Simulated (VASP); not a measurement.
# Te2Mo in VASP: single point with PBE

Aim: the single point of Te2Mo with PBE.

All numbers are computed with VASP 6.6.1; they aren't measurements. Logs are shortened: lines on timing, memory, paths and dates and some standing lists are left out, and cuts for length are marked.

**1. The cell of the first run**

The cell holds a slab with vacuum, 3 atoms: a = 3.560 Å, b = 3.560 Å, c = 18.579 Å, α = 90.00°, β = 90.00°, γ = 120.00°.

**2. Single point, PBE**

The input, INCAR:

```
ALGO = Normal
EDIFF = 1E-6
ENCUT = 400
GGA = PE
GGA_COMPAT = F
ISIF = 2
ISMEAR = 0
LASPH = T
LCHARG = F
LREAL = F
LWAVE = F
NBANDS = 20
NELM = 120
NELMDL = -8
PREC = Accurate
SIGMA = 0.05
```

The input, KPOINTS:

```
k-points
0
Gamma
  8 8 1
```

The input, POSCAR:

```
Te2Mo
1.0
    3.5603917377      0.0000000000      0.0000000000
   -1.7801958688      3.0833896922      0.0000000000
    0.0000000000      0.0000000000     18.5794796398
Te Mo
2 1
Direct
    0.6666666700      0.3333333300      0.5963288500
    0.6666666700      0.3333333300      0.4036711500
    0.3333333300      0.6666666700      0.5004899082
```

Potentials or basis: VASP PAW PBE potentials, release 64 (Te, Mo_sv).

On the command line:

```sh
$ cat potpaw_PBE.64/Te/POTCAR potpaw_PBE.64/Mo_sv/POTCAR > POTCAR
$ mpirun -np 1 vasp_std > vasp.out
```

OUTCAR:

```text
EDIFF = 1E-6
   ENCUT = 400
   GGA = PE
   ISIF = 2
   ISMEAR = 0
   LASPH = T
   LREAL = F
   NELM = 120
   NELMDL = -8
   PREC = Accurate

 ion  position               nearest neighbor table
   1  0.667  0.333  0.596-   3 2.72   3 2.72   3 2.72   2 3.58
   2  0.667  0.333  0.404-   3 2.73   3 2.73   3 2.73   1 3.58
   3  0.333  0.667  0.500-   1 2.72   1 2.72   1 2.72   2 2.73   2 2.73   2 2.73

  LATTYP: Found a hexagonal cell.
 ALAT       =     3.5603917377
 C/A-ratio  =     5.2183807313

  Lattice vectors:

 A1 = (   3.5603917377,   0.0000000000,   0.0000000000)
 A2 = (  -1.7801958688,   3.0833896922,   0.0000000000)
 A3 = (   0.0000000000,   0.0000000000,  18.5794796398)

Analysis of symmetry for initial positions (statically):
=====================================================================
 Subroutine PRICEL returns:
 Original cell was already a primitive cell.

 Routine SETGRP: Setting up the symmetry group for a
 hexagonal supercell.

 Subroutine GETGRP returns: Found  6 space group operations
 (whereof  6 operations were pure point group operations)
 out of a pool of 24 trial point group operations.

The static configuration has the point symmetry C_3v.

Analysis of symmetry for dynamics (positions and initial velocities):
=====================================================================
 Subroutine PRICEL returns:
 Original cell was already a primitive cell.

 Routine SETGRP: Setting up the symmetry group for a
 hexagonal supercell.

 Subroutine GETGRP returns: Found  6 space group operations
 (whereof  6 operations were pure point group operations)
 out of a pool of 24 trial point group operations.

The dynamic configuration has the point symmetry C_3v.

 Subroutine INISYM returns: Found  6 space group operations
 (whereof  6 operations are pure point group operations),
 and found     1 'primitive' translations

----------------------------------------------------------------------------------------

                                     Primitive cell

  volume of cell :     203.9669

  direct lattice vectors                    reciprocal lattice vectors
     3.560391738  0.000000000  0.000000000     0.280867970  0.162159198  0.000000000
    -1.780195869  3.083389692  0.000000000     0.000000000  0.324318396  0.000000000
     0.000000000  0.000000000 18.579479640     0.000000000  0.000000000  0.053822821

  length of vectors
     3.560391738  3.560391738 18.579479640     0.324318396  0.324318396  0.053822821

  position of ions in fractional coordinates (direct lattice)
     0.666666670  0.333333330  0.596328850
     0.666666670  0.333333330  0.403671150
     0.333333330  0.666666670  0.500489908

  ion indices of the primitive-cell ions
   primitive index   ion index
                 1           1
                 2           2
                 3           3

----------------------------------------------------------------------------------------

 KPOINTS: k-points

Automatic generation of k-mesh.
 Grid dimensions read from file:
 generate k-points for:    8    8    1

 Generating k-lattice:

  Cartesian coordinates                     Fractional coordinates (reciprocal lattice)
     0.035108496  0.020269900  0.000000000     0.125000000 -0.000000000  0.000000000
     0.000000000  0.040539800  0.000000000     0.000000000  0.125000000  0.000000000
     0.000000000  0.000000000  0.053822821     0.000000000  0.000000000  1.000000000

  Length of vectors
     0.040539800  0.040539800  0.053822821

  Shift w.r.t. Gamma in fractional coordinates (k-lattice)
     0.000000000  0.000000000  0.000000000

 Subroutine IBZKPT returns following result:
 ===========================================

 Found     10 irreducible k-points:

 Following reciprocal coordinates:
            Coordinates               Weight
  0.000000  0.000000  0.000000      1.000000
  0.125000  0.000000  0.000000      6.000000
  0.250000  0.000000  0.000000      6.000000
  0.375000 -0.000000  0.000000      6.000000
  0.500000  0.000000  0.000000      3.000000
  0.125000  0.125000  0.000000      6.000000
  0.250000  0.125000  0.000000     12.000000
  0.375000  0.125000  0.000000     12.000000
  0.250000  0.250000  0.000000      6.000000
  0.375000  0.250000  0.000000      6.000000
   k-points           NKPTS =     10   k-points in BZ     NKDIM =     10   number of bands    NBANDS=     20
   number of dos      NEDOS =    301   number of ions     NIONS =      3
   total plane-waves  NPLWV =  72576
   dimension x,y,z NGX =    24 NGY =   24 NGZ =  126
   dimension x,y,z NGXF=    48 NGYF=   48 NGZF=  252
   ions per type =               2   1
   NGX,Y,Z   is equivalent  to a cutoff of  11.21, 11.21, 11.27 a.u.
   NGXF,Y,Z  is equivalent  to a cutoff of  22.41, 22.41, 22.55 a.u.
 SYSTEM =  unknown system
   PREC   = accura    normal or accurate (medium, high low for compatibility)
   ISTART =      0    job   : 0-new  1-cont  2-samecut
   ICHARG =      2    charge: 1-file 2-atom 10-const
   ISPIN  =      1    spin polarized calculation?
   LNONCOLLINEAR =      F non collinear calculations
   LSORBIT =      F    spin-orbit coupling
   LASPH  =      T    aspherical Exc in radial PAW
   ENCUT  =  400.0 eV  29.40 Ry    5.42 a.u.   5.81  5.81 30.30*2*pi/ulx,y,z
   NELM   =    120;   NELMIN=  2; NELMDL= -8     # of ELM steps
   EDIFF  = 0.1E-05   stopping-criterion for ELM
   LREAL  =      F    real-space projection
   EDIFFG = 0.1E-04   stopping-criterion for IOM
   NSW    =      0    number of steps for IOM
   IBRION =     -1    ionic relax: 0-MD 1-quasi-New 2-CG
   NFREE  =      0    steps in history (QN), initial steepest desc. (CG)
   ISIF   =      2    stress and relaxation
   ISYM   =      2    0-nonsym 1-usesym 2-fastsym
   POTIM  = 0.5000    time-step for ionic-motion
   TEBEG  =    0.0;   TEEND  =   0.0 temperature during run
   PSTRESS=    0.0 pullay stress
   NELECT =      26.0000    total number of electrons
   NUPDOWN=      -1.0000    fix difference up-down
   EMIN   =  10.00;   EMAX   =-10.00  energy-range for DOS
   EFERMI =   0.00;   METHOD = LEGACY
   ISMEAR =     0;   SIGMA  =   0.05  broadening in eV -4-tet -1-fermi 0-gaus
   EFERMI_NEDOS =   21; number of points for ismear=-14 and -15
   IALGO  =     38    algorithm
   IMIX   =      4    mixing-type and parameters
     AMIX     =   0.40;   BMIX     =  1.00
     AMIX_MAG =   1.60;   BMIX_MAG =  1.00
  volume/ion in A,a.u.               =      67.99       458.81
  Fermi-wavevector in a.u.,A,eV,Ry     =   0.823909  1.556963  9.235994  0.678826
  Thomas-Fermi vector in A             =   1.935502
   LORBIT       =      0    0 simple, 1 ext, 2 COOP (PROOUT), +10 PAW based schemes
   GGA     = PE    functional components
   LHFCALC =     F    Hartree Fock is set to
   AEXX    =    0.0000 exact exchange contribution
   IVDW    =     0    specifies the selected vdW correction
   LEPSILON=     F    determine dielectric tensor
   LRPA    =     F    only Hartree local field effects (RPA)
 non-spin polarized calculation
 Gauss-broadening in eV      SIGMA  =   0.05
  energy-cutoff  :      400.00
  volume of cell :      203.97
 maximum number of plane-waves:      3724
 NGX is ok and might be reduce to    24

 number of electron      25.9999996 magnetization

 Free energy of the ion-electron system (eV)
  ---------------------------------------------------
  ext. energy  EPLUGINS =         0.00000000
  ---------------------------------------------------
  free energy    TOTEN  =       -18.01764031 eV

  energy without entropy =      -18.01764031  energy(sigma->0) =      -18.01764031

 E-fermi :  -0.0009     XC(G=0):  -4.4716

 val. band max:       -0.2739111319   @ k =   0.3750   0.2500   0.0000
 cond. band min:       0.9849164513   @ k =   0.3750   0.2500   0.0000
 fundamental gap:      1.2588275832
 Fermi energy:        -0.0009112768

 k-point     1 :       0.0000    0.0000    0.0000
  band No.  band energies     occupation
      1     -60.8473      2.00000
      2     -34.9948      2.00000
      3     -34.9016      2.00000
      4     -34.9016      2.00000
      5     -12.7204      2.00000
      6     -11.7370      2.00000
[... 12 lines left out ...]
     19       4.4292      0.00000
     20       5.2370      0.00000

 k-point     2 :       0.1250    0.0000    0.0000
  band No.  band energies     occupation
      1     -60.8461      2.00000
      2     -34.9911      2.00000
      3     -34.9183      2.00000
      4     -34.9053      2.00000
      5     -12.5129      2.00000
      6     -11.5953      2.00000
[... 12 lines left out ...]
     19       4.6855      0.00000
     20       5.5476      0.00000

 k-point     3 :       0.2500    0.0000    0.0000
  band No.  band energies     occupation
      1     -60.8431      2.00000
      2     -34.9821      2.00000
      3     -34.9589      2.00000
      4     -34.9149      2.00000
      5     -11.9407      2.00000
      6     -11.2074      2.00000
[... 12 lines left out ...]
     19       5.3884      0.00000
     20       6.1409      0.00000

 k-point     4 :       0.3750   -0.0000    0.0000
  band No.  band energies     occupation
      1     -60.8402      2.00000
      2     -34.9991      2.00000
      3     -34.9730      2.00000
      4     -34.9244      2.00000
      5     -11.2046      2.00000
      6     -10.7233      2.00000
[... 12 lines left out ...]
     19       5.8426      0.00000
     20       5.8856      0.00000

 k-point     5 :       0.5000    0.0000    0.0000
  band No.  band energies     occupation
      1     -60.8390      2.00000
      2     -35.0156      2.00000
      3     -34.9693      2.00000
      4     -34.9284      2.00000
      5     -10.8099      2.00000
      6     -10.4774      2.00000
[... 12 lines left out ...]
     19       5.7890      0.00000
     20       6.3926      0.00000
[... 31 lines left out ...]
      6     -10.8809      2.00000
[... 12 lines left out ...]
     19       6.0155      0.00000
     20       6.1441      0.00000

 k-point     8 :       0.3750    0.1250    0.0000
  band No.  band energies     occupation
      1     -60.8390      2.00000
      2     -35.0068      2.00000
      3     -34.9694      2.00000
      4     -34.9372      2.00000
      5     -10.8379      2.00000
      6     -10.4839      2.00000
[... 12 lines left out ...]
     19       6.5408      0.00000
     20       6.6912      0.00000

 k-point     9 :       0.2500    0.2500    0.0000
  band No.  band energies     occupation
      1     -60.8390      2.00000
      2     -34.9947      2.00000
      3     -34.9693      2.00000
      4     -34.9492      2.00000
      5     -10.8651      2.00000
      6     -10.4905      2.00000
[... 12 lines left out ...]
     19       6.1768      0.00000
     20       6.7126      0.00000

 k-point    10 :       0.3750    0.2500    0.0000
  band No.  band energies     occupation
      1     -60.8381      2.00000
      2     -34.9962      2.00000
      3     -34.9666      2.00000
      4     -34.9621      2.00000
      5     -10.5760      2.00000
      6     -10.3012      2.00000
[... 12 lines left out ...]
     19       5.7287      0.00000
     20       6.9922      0.00000

------------------------ aborting loop because EDIFF is reached ----------------------------------------

  FORCE on cell =-STRESS in cart. coord.  units (eV):
  Direction    XX          YY          ZZ          XY          YZ          ZX
  --------------------------------------------------------------------------------------
  -------------------------------------------------------------------------------------
  Total        0.0859791      0.0859791      0.7330140      0.0000000     -0.0000000     -0.0000000
  in kB        0.6753732      0.6753732      5.7578865      0.0000000     -0.0000000     -0.0000000
  external PRESSURE =       2.3695443 kB  Pullay stress =       0.0000000 kB

 VOLUME and BASIS-vectors are now :
 -----------------------------------------------------------------------------
  energy-cutoff  :      400.00
  volume of cell :      203.97
      direct lattice vectors                 reciprocal lattice vectors
     3.560391738  0.000000000  0.000000000     0.280867970  0.162159198  0.000000000
    -1.780195869  3.083389692  0.000000000     0.000000000  0.324318396  0.000000000
     0.000000000  0.000000000 18.579479640     0.000000000  0.000000000  0.053822821

 POSITION                                       TOTAL-FORCE (eV/Angst)
 -----------------------------------------------------------------------------------
      1.78020      1.02780     11.07948         0.000000     -0.000000      0.334418
      1.78020      1.02780      7.50000         0.000000     -0.000000     -0.137050
     -0.00000      2.05559      9.29884        -0.000000      0.000000     -0.197367
 -----------------------------------------------------------------------------------
    total drift:                                0.000026     -0.000015      0.000119

  FREE ENERGIE OF THE ION-ELECTRON SYSTEM (eV)
  ---------------------------------------------------
  free  energy   TOTEN  =       -18.0176403141 eV

  energy  without entropy=      -18.0176403141  energy(sigma->0) =      -18.01764031
```

Wall time 49 s (1 thread of Intel Xeon 8481C, shared host); peak memory 0.25 GiB.

What came out:

```yaml
Free_energy: -18.0176 eV
Largest_force: 0.334 eV/Å
Band_gap_on_the_k_mesh: 1.26 eV
```

Forces on the atoms (eV/Å):
```
Te   0.000  0.000  0.334
Te   0.000  0.000 -0.137
Mo   0.000  0.000 -0.197
```

Levels at points of the mesh, in eV from the valence-band top:
| k point | band 11 | band 12 | band 13 | band 14 | band 15 | band 16 |
| --- | --- | --- | --- | --- | --- | --- |
| (0.00, 0.00, 0.00) | -0.82 | -0.82 | -0.29 | 3.15 | 3.15 | 3.45 |
| (0.50, 0.00, 0.00) | -1.46 | -0.62 | -0.26 | 1.47 | 1.82 | 3.41 |

Caveat: there is no dipole correction, which matters where the two faces differ; spin-orbit coupling is left out, which moves the levels of the heavy elements.
